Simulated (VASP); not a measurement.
# ErH (Fm-3m) in VASP: further runs

Runs on ErH. Level: LDA. Tasks: single point.

All numbers are computed with VASP 6.6.1; they aren't measurements. Logs are shortened: lines on timing, memory, paths and dates and some standing lists are left out, and cuts for length are marked.

## Step 1: The cell of the first run

The structure is cubic, space group Fm-3m (No. 225). Conventional cell: a = 4.872 Å, b = 4.872 Å, c = 4.872 Å, α = 90.00°, β = 90.00°, γ = 90.00°. Er (site symmetry m-3m) has 6 H at 2.44 Å within 3.2 Å. H (site symmetry m-3m) has 6 Er at 2.44 Å within 3.2 Å.

## Step 2: Single point, LDA, collinear spin, ferromagnetic start

Contents of INCAR:

```
PREC     = Accurate       # precision mode
ENCUT    = 600            # plane-wave cutoff, eV
EDIFF    = 1E-6           # SCF threshold, eV
ISMEAR   = -1             # smearing method
SIGMA    = 0.1            # smearing width, eV
LREAL    = False          # projectors in reciprocal space
LASPH    = True           # aspherical terms in the spheres
NELM     = 200            # most SCF steps
ALGO     = Normal         # electronic algorithm
ISIF     = 2              # what is computed and relaxed
LWAVE    = False          # write WAVECAR
LCHARG   = False          # write CHGCAR
ISPIN    = 2              # spin polarisation
MAGMOM   = 2.1 0          # initial moments
LORBIT   = 11             # projections on sites
LMAXMIX  = 6              # l up to which the mixer works
GGA      = CA             # functional
NBANDS   = 22             # bands
GGA_COMPAT= False
```

Contents of KPOINTS:

```
regular mesh
0
Gamma
  10 10 10
```

Contents of POSCAR:

```
ErH
1.0
    0.0000000000      2.4358500000      2.4358500000
    2.4358500000      0.0000000000      2.4358500000
    2.4358500000      2.4358500000      0.0000000000
Er H
1 1
Direct
    0.0000000000      0.0000000000      0.0000000000
    0.5000000000      0.5000000000      0.5000000000
```

Potentials or basis: VASP PAW PBE potentials, release 64 (Er, H).

On the command line:

```
$ cat potpaw_PBE.64/Er/POTCAR potpaw_PBE.64/H/POTCAR > POTCAR
$ mpirun -np 1 vasp_std > vasp.out
```

OUTCAR:

```text
PREC = Accurate
   ENCUT = 600
   EDIFF = 1E-6
   ISMEAR = -1
   LREAL = False
   LASPH = True
   NELM = 200
   ISIF = 2
   ISPIN = 2
   LORBIT = 11
   GGA = CA

 ion  position               nearest neighbor table
   1  0.000  0.000  0.000-
   2  0.500  0.500  0.500-

  LATTYP: Found a face centered cubic cell.
 ALAT       =     4.8717000000

  Lattice vectors:

 A1 = (   0.0000000000,   2.4358500000,   2.4358500000)
 A2 = (   2.4358500000,   0.0000000000,   2.4358500000)
 A3 = (   2.4358500000,   2.4358500000,   0.0000000000)

Analysis of symmetry for initial positions (statically):
=====================================================================
 Subroutine PRICEL returns:
 Original cell was already a primitive cell.

 Routine SETGRP: Setting up the symmetry group for a
 face centered cubic supercell.

 Subroutine GETGRP returns: Found 48 space group operations
 (whereof 48 operations were pure point group operations)
 out of a pool of 48 trial point group operations.

The static configuration has the point symmetry O_h .

Analysis of symmetry for dynamics (positions and initial velocities):
=====================================================================
 Subroutine PRICEL returns:
 Original cell was already a primitive cell.

 Routine SETGRP: Setting up the symmetry group for a
 face centered cubic supercell.

 Subroutine GETGRP returns: Found 48 space group operations
 (whereof 48 operations were pure point group operations)
 out of a pool of 48 trial point group operations.

The dynamic configuration has the point symmetry O_h .

Analysis of structural, dynamic, and magnetic symmetry:
=====================================================================
 Subroutine PRICEL returns:
 Original cell was already a primitive cell.

 Routine SETGRP: Setting up the symmetry group for a
 face centered cubic supercell.

 Subroutine GETGRP returns: Found 48 space group operations
 (whereof 48 operations were pure point group operations)
 out of a pool of 48 trial point group operations.

The overall configuration has the point symmetry O_h .

 Subroutine INISYM returns: Found 48 space group operations
 (whereof 48 operations are pure point group operations),
 and found     1 'primitive' translations

----------------------------------------------------------------------------------------

                                     Primitive cell

  volume of cell :      28.9056

  direct lattice vectors                    reciprocal lattice vectors
     0.000000000  2.435850000  2.435850000    -0.205267155  0.205267155  0.205267155
     2.435850000  0.000000000  2.435850000     0.205267155 -0.205267155  0.205267155
     2.435850000  2.435850000  0.000000000     0.205267155  0.205267155 -0.205267155

  length of vectors
     3.444812106  3.444812106  3.444812106     0.355533142  0.355533142  0.355533142

  position of ions in fractional coordinates (direct lattice)
     0.000000000  0.000000000  0.000000000
     0.500000000  0.500000000  0.500000000

  ion indices of the primitive-cell ions
   primitive index   ion index
                 1           1
                 2           2

----------------------------------------------------------------------------------------

 KPOINTS: regular mesh

Automatic generation of k-mesh.
 Grid dimensions read from file:
 generate k-points for:   10   10   10

 Generating k-lattice:

  Cartesian coordinates                     Fractional coordinates (reciprocal lattice)
    -0.020526716  0.020526716  0.020526716     0.100000000  0.000000000  0.000000000
     0.020526716 -0.020526716  0.020526716     0.000000000  0.100000000  0.000000000
     0.020526716  0.020526716 -0.020526716     0.000000000  0.000000000  0.100000000

  Length of vectors
     0.035553314  0.035553314  0.035553314

  Shift w.r.t. Gamma in fractional coordinates (k-lattice)
     0.000000000  0.000000000  0.000000000

 Subroutine IBZKPT returns following result:
 ===========================================

 Found     47 irreducible k-points:

 Following reciprocal coordinates:
            Coordinates               Weight
  0.000000  0.000000  0.000000      1.000000
  0.100000  0.000000  0.000000      8.000000
  0.200000  0.000000  0.000000      8.000000
  0.300000  0.000000  0.000000      8.000000
  0.400000  0.000000  0.000000      8.000000
  0.500000  0.000000  0.000000      4.000000
[... 16 lines left out ...]
  0.300000  0.300000  0.000000      6.000000
  0.400000  0.300000  0.000000     24.000000
 [... further k-points ...]
   k-points           NKPTS =     47   k-points in BZ     NKDIM =     47   number of bands    NBANDS=     22
   number of dos      NEDOS =    301   number of ions     NIONS =      2
   total plane-waves  NPLWV =  21952
   dimension x,y,z NGX =    28 NGY =   28 NGZ =   28
   dimension x,y,z NGXF=    56 NGYF=   56 NGZF=   56
   ions per type =               1   1
   NGX,Y,Z   is equivalent  to a cutoff of  13.51, 13.51, 13.51 a.u.
   NGXF,Y,Z  is equivalent  to a cutoff of  27.03, 27.03, 27.03 a.u.
 SYSTEM =  unknown system
   PREC   = accura    normal or accurate (medium, high low for compatibility)
   ISTART =      0    job   : 0-new  1-cont  2-samecut
   ICHARG =      2    charge: 1-file 2-atom 10-const
   ISPIN  =      2    spin polarized calculation?
   LNONCOLLINEAR =      F non collinear calculations
   LSORBIT =      F    spin-orbit coupling
   LASPH  =      T    aspherical Exc in radial PAW
   ENCUT  =  600.0 eV  44.10 Ry    6.64 a.u.   6.88  6.88  6.88*2*pi/ulx,y,z
   NELM   =    200;   NELMIN=  2; NELMDL= -5     # of ELM steps
   EDIFF  = 0.1E-05   stopping-criterion for ELM
   LREAL  =      F    real-space projection
   EDIFFG = 0.1E-04   stopping-criterion for IOM
   NSW    =      0    number of steps for IOM
   IBRION =     -1    ionic relax: 0-MD 1-quasi-New 2-CG
   NFREE  =      0    steps in history (QN), initial steepest desc. (CG)
   ISIF   =      2    stress and relaxation
   ISYM   =      2    0-nonsym 1-usesym 2-fastsym
   POTIM  = 0.5000    time-step for ionic-motion
   TEBEG  =    0.0;   TEEND  =   0.0 temperature during run
   PSTRESS=    0.0 pullay stress
   NELECT =      23.0000    total number of electrons
   NUPDOWN=      -1.0000    fix difference up-down
   EMIN   =  10.00;   EMAX   =-10.00  energy-range for DOS
   EFERMI =   0.00;   METHOD = LEGACY
   ISMEAR =    -1;   SIGMA  =   0.10  broadening in eV -4-tet -1-fermi 0-gaus
   EFERMI_NEDOS =   21; number of points for ismear=-14 and -15
   IALGO  =     38    algorithm
   IMIX   =      4    mixing-type and parameters
     AMIX     =   0.40;   BMIX     =  1.00
     AMIX_MAG =   1.60;   BMIX_MAG =  1.00
  volume/ion in A,a.u.               =      14.45        97.53
  Fermi-wavevector in a.u.,A,eV,Ry     =   1.517016  2.866745 31.311609  2.301338
  Thomas-Fermi vector in A             =   2.626328
   LORBIT       =     11    0 simple, 1 ext, 2 COOP (PROOUT), +10 PAW based schemes
   GGA     = CA    functional components
   LHFCALC =     F    Hartree Fock is set to
   AEXX    =    0.0000 exact exchange contribution
   IVDW    =     0    specifies the selected vdW correction
   LEPSILON=     F    determine dielectric tensor
   LRPA    =     F    only Hartree local field effects (RPA)
 spin polarized calculation
  energy-cutoff  :      600.00
  volume of cell :       28.91
 maximum number of plane-waves:       982
   NGX = 13   NGY = 13   NGZ = 13

 number of electron      23.0000006 magnetization       2.3309778

 Free energy of the ion-electron system (eV)
  ---------------------------------------------------
  ext. energy  EPLUGINS =         0.00000000
  ---------------------------------------------------
  free energy    TOTEN  =        -9.78365246 eV

  energy without entropy =       -9.41466453  energy(sigma->0) =       -9.59915850

 E-fermi :   2.8640     XC(G=0): -11.3095

 val. band max:        2.8617513032   @ k =  -0.3000   0.2000   0.0000
 cond. band min:       2.8640869123   @ k =   0.4000   0.1000   0.0000
 fundamental gap:      0.0023356092
 Fermi energy:         2.8639898616

 spin component 1

 k-point     1 :       0.0000    0.0000    0.0000
  band No.  band energies     occupation
      1     -45.8778      1.00000
      2     -19.8093      1.00000
      3     -19.8093      1.00000
      4     -19.8093      1.00000
      5      -4.9139      1.00000
      6       0.8368      1.00000
[... 14 lines left out ...]
     21      15.0515      0.00000
     22      15.0515      0.00000
[... 552 lines left out ...]
  band No.  band energies     occupation
      1     -45.8078      1.00000
      2     -20.4595      1.00000
      3     -20.0667      1.00000
      4     -20.0385      1.00000
      5      -2.6823      1.00000
      6       0.9594      1.00000
[... 14 lines left out ...]
     21      16.9313      0.00000
     22      20.3666      0.00000

 [... further k-points ...]

 spin component 2

 k-point     1 :       0.0000    0.0000    0.0000
  band No.  band energies     occupation
      1     -44.9517      1.00000
      2     -19.1324      1.00000
      3     -19.1324      1.00000
      4     -19.1324      1.00000
      5      -4.8760      1.00000
      6       2.6256      0.91561
[... 14 lines left out ...]
     21      15.1590      0.00000
     22      15.1590      0.00000
[... 552 lines left out ...]
  band No.  band energies     occupation
      1     -44.8759      1.00000
      2     -19.8313      1.00000
      3     -19.4080      1.00000
      4     -19.3775      1.00000
      5      -2.6373      1.00000
      6       2.4781      0.97934
[... 14 lines left out ...]
     21      17.1689      0.00000
     22      20.5145      0.00000

 [... further k-points ...]

------------------------ aborting loop because EDIFF is reached ----------------------------------------

  FORCE on cell =-STRESS in cart. coord.  units (eV):
  Direction    XX          YY          ZZ          XY          YZ          ZX
  --------------------------------------------------------------------------------------
  -------------------------------------------------------------------------------------
  Total       -0.7297916     -0.7297916     -0.7297916      0.0000000      0.0000000      0.0000000
  in kB      -40.4508637    -40.4508637    -40.4508637      0.0000000      0.0000000      0.0000000
  external PRESSURE =     -40.4508637 kB  Pullay stress =       0.0000000 kB

 VOLUME and BASIS-vectors are now :
 -----------------------------------------------------------------------------
  energy-cutoff  :      600.00
  volume of cell :       28.91
      direct lattice vectors                 reciprocal lattice vectors
     0.000000000  2.435850000  2.435850000    -0.205267155  0.205267155  0.205267155
     2.435850000  0.000000000  2.435850000     0.205267155 -0.205267155  0.205267155
     2.435850000  2.435850000  0.000000000     0.205267155  0.205267155 -0.205267155

 POSITION                                       TOTAL-FORCE (eV/Angst)
 -----------------------------------------------------------------------------------
      0.00000      0.00000      0.00000         0.000000      0.000000     -0.000000
      2.43585      2.43585      2.43585        -0.000000     -0.000000      0.000000
 -----------------------------------------------------------------------------------
    total drift:                               -0.000000     -0.000000     -0.000000

  FREE ENERGIE OF THE ION-ELECTRON SYSTEM (eV)
  ---------------------------------------------------
  free  energy   TOTEN  =        -9.7836524629 eV

  energy  without entropy=       -9.4146645303  energy(sigma->0) =       -9.59915850

 total charge

# of ion       s       p       d       f       tot
--------------------------------------------------
    1        2.102   5.744   0.472  11.393  19.711
    2        0.494   0.008   0.000   0.000   0.502
--------------------------------------------------
tot          2.596   5.753   0.472  11.393  20.213

 magnetization (x)

# of ion       s       p       d       f       tot
--------------------------------------------------
    1       -0.000  -0.020   0.016   2.350   2.346
    2       -0.002  -0.000   0.000   0.000  -0.002
--------------------------------------------------
tot         -0.002  -0.020   0.016   2.350   2.344
```

It took 5.3 min on 1 thread of Intel Xeon 8481C, shared host; peak memory 0.21 GiB.

Results:

```yaml
Free_energy: -9.7837 eV
Pressure: -4.0 GPa
Net_moment: 2.33 μB per cell
Site_moments: Er +2.35; H -0.00 μB
Valence_electrons_inside_the_program's_atomic_spheres: Er 19.71; H 0.50
```

Caveat: the magnetic or orbital state may not be the lowest; the cell stands under tension; the PAW data sets were made with another functional, which shifts forces and pressure a little; spin-orbit coupling is left out, which moves the levels of the heavy elements; semilocal functionals describe open f shells poorly, which spoils levels, moments and volumes.

## Step 3: Single point, LDA, collinear spin, ferromagnetic start

Contents of INCAR:

```
SYSTEM = ErH
ALGO = Normal ; EDIFF = 1E-6
ENCUT = 600 ; GGA = CA
GGA_COMPAT = .False. ; ISIF = 2
ISMEAR = -1 ; ISPIN = 2
LASPH = .True. ; LCHARG = .True.
LELF = .True. ; LMAXMIX = 6
LORBIT = 11 ; LREAL = .False.
LVHAR = .True. ; LWAVE = .False.
MAGMOM = 2.1 0 ; NBANDS = 22
NELM = 200 ; PREC = Accurate
SIGMA = 0.1
```

Contents of KPOINTS:

```
k-points
0
Gamma
  10 10 10
  0 0 0
```

POSCAR is that of step 2.

Potentials or basis: VASP PAW PBE potentials, release 64 (Er, H).

On the command line:

```
$ cat potpaw_PBE.64/Er/POTCAR potpaw_PBE.64/H/POTCAR > POTCAR
$ mpirun -np 1 vasp_std > vasp.out
```

Wall time 5.8 min (1 thread of Intel Xeon 8481C, shared host); peak memory 0.21 GiB.

The run converged. Its results:

```yaml
Free_energy: -9.7837 eV
Pressure: -4.0 GPa
Net_moment: 2.33 μB per cell
Site_moments: Er +2.35; H -0.00 μB
Valence_electrons_inside_the_program's_atomic_spheres: Er 19.71; H 0.50
```

Levels at points of the mesh, in eV from the Fermi level:
Spin up:
| k point | band 11 | band 12 | band 13 | band 14 | band 15 | band 16 |
| --- | --- | --- | --- | --- | --- | --- |
| (0.00, 0.00, 0.00) | -1.61 | -1.61 | 2.56 | 2.56 | 2.56 | 5.09 |
| (0.50, 0.00, 0.00) | -1.74 | -1.65 | -1.60 | 1.94 | 1.94 | 7.06 |
| (0.50, 0.50, 0.00) | -1.74 | -1.74 | -0.70 | 2.63 | 7.12 | 7.89 |
Spin down:
| k point | band 8 | band 9 | band 10 | band 11 | band 12 | band 13 | band 14 | band 15 |
| --- | --- | --- | --- | --- | --- | --- | --- | --- |
| (0.00, 0.00, 0.00) | -0.16 | -0.16 | 0.01 | 0.01 | 0.01 | 2.73 | 2.73 | 2.73 |
| (0.50, 0.00, 0.00) | -0.19 | -0.17 | 0.02 | 0.02 | 0.02 | 0.12 | 2.09 | 2.09 |
| (0.50, 0.50, 0.00) | -0.18 | -0.17 | -0.10 | -0.01 | -0.01 | 0.06 | 2.81 | 7.42 |

Caveat: the magnetic or orbital state may not be the lowest; the cell stands under tension; the PAW data sets were made with another functional, which shifts forces and pressure a little; spin-orbit coupling is left out, which moves the levels of the heavy elements; semilocal functionals describe open f shells poorly, which spoils levels, moments and volumes.
